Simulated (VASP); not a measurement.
# GaP (F-43m) in VASP: single point with PBE

Aim: the single point of GaP with PBE.

Everything below comes from runs of VASP 6.6.1. Logs are shortened: lines on timing, memory, paths and dates and some standing lists are left out, and cuts for length are marked.

## 1. The cell of the first run

Symmetry: F-43m, No. 216, cubic system. Conventional cell: a = 5.452 Å, b = 5.452 Å, c = 5.452 Å, α = 90.00°, β = 90.00°, γ = 90.00°. Within 3.1 Å of Ga (site symmetry -43m) lie 4 P at 2.36 Å. P (site symmetry -43m) has 4 Ga at 2.36 Å within 3.1 Å.

## 2. Single point, PBE

INCAR

```
PREC = Accurate
ENCUT = 500
EDIFF = 1E-6
ISMEAR = -1
SIGMA = 0.01
LREAL = Auto
LASPH = True
NELM = 120
ALGO = Normal
ISIF = 2
LWAVE = False
LCHARG = True
GGA = PE
LELF = True
LVHAR = True
NBANDS = 166
GGA_COMPAT = False
```

KPOINTS

```
regular mesh
0
Gamma
  1 1 1
```

POSCAR

```
GaP
1.0
   -5.4516250000      5.4516250000     -5.4516250000
    5.4516250000      5.4516250000      5.4516250000
    5.4516250000     -5.4516250000     -5.4516250000
Ga P
16 16
Direct
    0.0000000000      0.0000000000      0.0000000000
    0.0000000000      0.2500000000      0.7500000000
    0.0000000000      0.5000000000      0.5000000000
    0.0000000000      0.7500000000      0.2500000000
    0.2500000000      0.0000000000      0.7500000000
    0.2500000000      0.2500000000      0.5000000000
    0.2500000000      0.5000000000      0.2500000000
    0.2500000000      0.7500000000      0.0000000000
    0.5000000000      0.0000000000      0.5000000000
    0.5000000000      0.2500000000      0.2500000000
    0.5000000000      0.5000000000      0.0000000000
    0.5000000000      0.7500000000      0.7500000000
    0.7500000000      0.0000000000      0.2500000000
    0.7500000000      0.2500000000      0.0000000000
    0.7500000000      0.5000000000      0.7500000000
    0.7500000000      0.7500000000      0.5000000000
    0.0000000000      0.0000000000      0.7500000000
    0.0000000000      0.2500000000      0.5000000000
    0.0000000000      0.5000000000      0.2500000000
    0.0000000000      0.7500000000      0.0000000000
    0.2500000000      0.0000000000      0.5000000000
    0.2500000000      0.2500000000      0.2500000000
    0.2500000000      0.5000000000      0.0000000000
    0.2500000000      0.7500000000      0.7500000000
    0.5000000000      0.0000000000      0.2500000000
    0.5000000000      0.2500000000      0.0000000000
    0.5000000000      0.5000000000      0.7500000000
    0.5000000000      0.7500000000      0.5000000000
    0.7500000000      0.0000000000      0.0000000000
    0.7500000000      0.2500000000      0.7500000000
    0.7500000000      0.5000000000      0.5000000000
    0.7500000000      0.7500000000      0.2500000000
```

Potentials or basis: VASP PAW PBE potentials, release 64 (Ga_d, P).

Command:

```console
$ cat potpaw_PBE.64/Ga_d/POTCAR potpaw_PBE.64/P/POTCAR > POTCAR
$ mpirun -np 1 vasp_gam > vasp.out
```

OUTCAR:

```text
PREC = Accurate
   ENCUT = 500
   EDIFF = 1E-6
   ISMEAR = -1
   LREAL = Auto
   LASPH = True
   NELM = 120
   ISIF = 2
   GGA = PE

 ion  position               nearest neighbor table
   1  0.000  0.000  0.000-  17 2.36  20 2.36  22 2.36  29 2.36
   2  0.000  0.250  0.750-  17 2.36  18 2.36  23 2.36  30 2.36
   3  0.000  0.500  0.500-  18 2.36  19 2.36  24 2.36  31 2.36
   4  0.000  0.750  0.250-  19 2.36  20 2.36  21 2.36  32 2.36
   5  0.250  0.000  0.750-  17 2.36  21 2.36  24 2.36  26 2.36
   6  0.250  0.250  0.500-  18 2.36  21 2.36  22 2.36  27 2.36
[... 24 lines left out ...]
  31  0.750  0.500  0.500-   3 2.36  10 2.36  15 2.36  16 2.36
  32  0.750  0.750  0.250-   4 2.36  11 2.36  13 2.36  16 2.36

  LATTYP: Found a body centered cubic cell.
 ALAT       =    10.9032500000

  Lattice vectors:

 A1 = (  -5.4516250000,   5.4516250000,  -5.4516250000)
 A2 = (   5.4516250000,   5.4516250000,   5.4516250000)
 A3 = (   5.4516250000,  -5.4516250000,  -5.4516250000)

Analysis of symmetry for initial positions (statically):
=====================================================================
 Subroutine PRICEL returns following result:

  LATTYP: Found a face centered cubic cell.
 ALAT       =     5.4516250000

  Lattice vectors:

 A1 = (   2.7258125000,   0.0000000000,   2.7258125000)
 A2 = (   0.0000000000,  -2.7258125000,   2.7258125000)
 A3 = (   2.7258125000,  -2.7258125000,   0.0000000000)

  16 primitive cells build up your supercell.

 Routine SETGRP: Setting up the symmetry group for a
 body centered cubic supercell.

 Subroutine GETGRP returns: Found 24 space group operations
 (whereof 24 operations were pure point group operations)
 out of a pool of 48 trial point group operations.

The static configuration has the point symmetry T_d .

Analysis of symmetry for dynamics (positions and initial velocities):
=====================================================================
 Subroutine PRICEL returns following result:

  LATTYP: Found a face centered cubic cell.
 ALAT       =     5.4516250000

  Lattice vectors:

[... 86 lines left out ...]
   LASPH  =      T    aspherical Exc in radial PAW
   ENCUT  =  500.0 eV  36.75 Ry    6.06 a.u.  17.22 17.22 17.22*2*pi/ulx,y,z
   NELM   =    120;   NELMIN=  2; NELMDL= -5     # of ELM steps
   EDIFF  = 0.1E-05   stopping-criterion for ELM
   LREAL  =      T    real-space projection
   EDIFFG = 0.1E-04   stopping-criterion for IOM
   NSW    =      0    number of steps for IOM
   IBRION =     -1    ionic relax: 0-MD 1-quasi-New 2-CG
   NFREE  =      0    steps in history (QN), initial steepest desc. (CG)
   ISIF   =      2    stress and relaxation
   ISYM   =      2    0-nonsym 1-usesym 2-fastsym
   POTIM  = 0.5000    time-step for ionic-motion
   TEBEG  =    0.0;   TEEND  =   0.0 temperature during run
   PSTRESS=    0.0 pullay stress
   NELECT =     288.0000    total number of electrons
   NUPDOWN=      -1.0000    fix difference up-down
   EMIN   =  10.00;   EMAX   =-10.00  energy-range for DOS
   EFERMI =   0.00;   METHOD = LEGACY
   ISMEAR =    -1;   SIGMA  =   0.01  broadening in eV -4-tet -1-fermi 0-gaus
   EFERMI_NEDOS =   21; number of points for ismear=-14 and -15
   IALGO  =     38    algorithm
   IMIX   =      4    mixing-type and parameters
     AMIX     =   0.40;   BMIX     =  1.00
     AMIX_MAG =   1.60;   BMIX_MAG =  1.00
  volume/ion in A,a.u.               =      20.25       136.67
  Fermi-wavevector in a.u.,A,eV,Ry     =   1.249280  2.360796 21.234610  1.560700
  Thomas-Fermi vector in A             =   2.383328
   LORBIT       =      0    0 simple, 1 ext, 2 COOP (PROOUT), +10 PAW based schemes
   GGA     = PE    functional components
   LHFCALC =     F    Hartree Fock is set to
   AEXX    =    0.0000 exact exchange contribution
   IVDW    =     0    specifies the selected vdW correction
   LEPSILON=     F    determine dielectric tensor
   LRPA    =     F    only Hartree local field effects (RPA)
 non-spin polarized calculation
  energy-cutoff  :      500.00
  volume of cell :      648.09
 maximum number of plane-waves:      8208
 NGX is ok and might be reduce to    70

 number of electron     287.9999724 magnetization

 Free energy of the ion-electron system (eV)
  ---------------------------------------------------
  ext. energy  EPLUGINS =         0.00000000
  ---------------------------------------------------
  free energy    TOTEN  =      -142.23447622 eV

  energy without entropy =     -142.23447622  energy(sigma->0) =     -142.23447622

 E-fermi :   4.9945     XC(G=0):  -9.8003

 val. band max:        4.7176541808   @ k =   0.0000   0.0000   0.0000
 cond. band min:       6.3326292211   @ k =   0.0000   0.0000   0.0000
 fundamental gap:      1.6149750403
 Fermi energy:         4.9944541583

 k-point     1 :       0.0000    0.0000    0.0000
  band No.  band energies     occupation
      1     -10.0199      2.00000
      2     -10.0199      2.00000
      3     -10.0199      2.00000
      4      -9.9788      2.00000
      5      -9.9788      2.00000
      6      -9.9788      2.00000
[... 148 lines left out ...]
    155       7.8504      0.00000
    156       7.8504      0.00000
 [bands above 156 left out]

------------------------ aborting loop because EDIFF is reached ----------------------------------------

  FORCE on cell =-STRESS in cart. coord.  units (eV):
  Direction    XX          YY          ZZ          XY          YZ          ZX
  --------------------------------------------------------------------------------------
  -------------------------------------------------------------------------------------
  Total       12.6253823     12.6253823     12.6253823     -0.0000000      0.0000000      0.0000000
  in kB       31.2116842     31.2116842     31.2116842     -0.0000000      0.0000000      0.0000000
  external PRESSURE =      31.2116842 kB  Pullay stress =       0.0000000 kB

 VOLUME and BASIS-vectors are now :
 -----------------------------------------------------------------------------
  energy-cutoff  :      500.00
  volume of cell :      648.09
      direct lattice vectors                 reciprocal lattice vectors
    -5.451625000  5.451625000 -5.451625000     0.000000000  0.091715773 -0.091715773
     5.451625000  5.451625000  5.451625000     0.091715773  0.091715773  0.000000000
     5.451625000 -5.451625000 -5.451625000     0.091715773  0.000000000 -0.091715773

 POSITION                                       TOTAL-FORCE (eV/Angst)
 -----------------------------------------------------------------------------------
      0.00000      0.00000      0.00000        -0.000000     -0.000000      0.000000
      5.45162     -2.72581     -2.72581        -0.000000      0.000000      0.000000
      5.45162      0.00000      0.00000        -0.000000      0.000000      0.000000
      5.45162      2.72581      2.72581        -0.000000      0.000000      0.000000
      2.72581     -2.72581     -5.45162        -0.000000      0.000000      0.000000
      2.72581      0.00000     -2.72581        -0.000000      0.000000      0.000000
[... 24 lines left out ...]
      1.36291      4.08872     -4.08872         0.000000     -0.000000     -0.000000
      1.36291      6.81453     -1.36291         0.000000     -0.000000     -0.000000
 -----------------------------------------------------------------------------------
    total drift:                                0.000040      0.000040     -0.000040

  FREE ENERGIE OF THE ION-ELECTRON SYSTEM (eV)
  ---------------------------------------------------
  free  energy   TOTEN  =      -142.2344762235 eV

  energy  without entropy=     -142.2344762235  energy(sigma->0) =     -142.23447622
```

OSZICAR:

```text
N       E                     dE             d eps       ncg     rms          rms(c)
DAV:   1     0.481604755332E+04    0.48160E+04   -0.12151E+05   380   0.296E+03
DAV:   2     0.119123782387E+04   -0.36248E+04   -0.34626E+04   332   0.883E+02
DAV:   3     0.234142506237E+02   -0.11678E+04   -0.11163E+04   404   0.284E+02
[... 11 lines left out ...]
DAV:  15    -0.142234476026E+03   -0.18348E-05   -0.16355E-06   216   0.778E-03    0.368E-02
DAV:  16    -0.142234478927E+03   -0.29004E-05   -0.68406E-06   320   0.138E-02    0.804E-02
DAV:  17    -0.142234477868E+03    0.10585E-05   -0.15817E-06   182   0.780E-03    0.565E-02
DAV:  18    -0.142234476305E+03    0.15635E-05   -0.52389E-06   228   0.899E-03    0.672E-03
DAV:  19    -0.142234476223E+03    0.81302E-07   -0.11448E-06   174   0.353E-03
   1 F= -.14223448E+03 E0= -.14223448E+03  d E =-.163843E-11
```

stdout:

```text
POSCAR found type information on POSCAR GaP
 POSCAR found :  2 types and      32 ions
 scaLAPACK will be used
 LDA part: xc-table for (Slater+PW92), standard interpolation
 POSCAR, INCAR and KPOINTS ok, starting setup
 FFT: planning ... GRIDC
 FFT: planning ... GRID_SOFT
 FFT: planning ... GRID
 WAVECAR not read
 entering main loop
```

Wall time 9.4 min (1 thread of Intel Xeon 8481C, shared host); peak memory 0.66 GiB.

Results:

* Free energy: -142.2345 eV
* Pressure: 3.1 GPa
* Band gap on the k mesh: 1.61 eV

Caveat: the k points lie up to 0.81 Å⁻¹ apart, too coarse for converged energies, forces and pressures; an odd mesh through Γ misses points on the zone boundary, where band edges can lie.
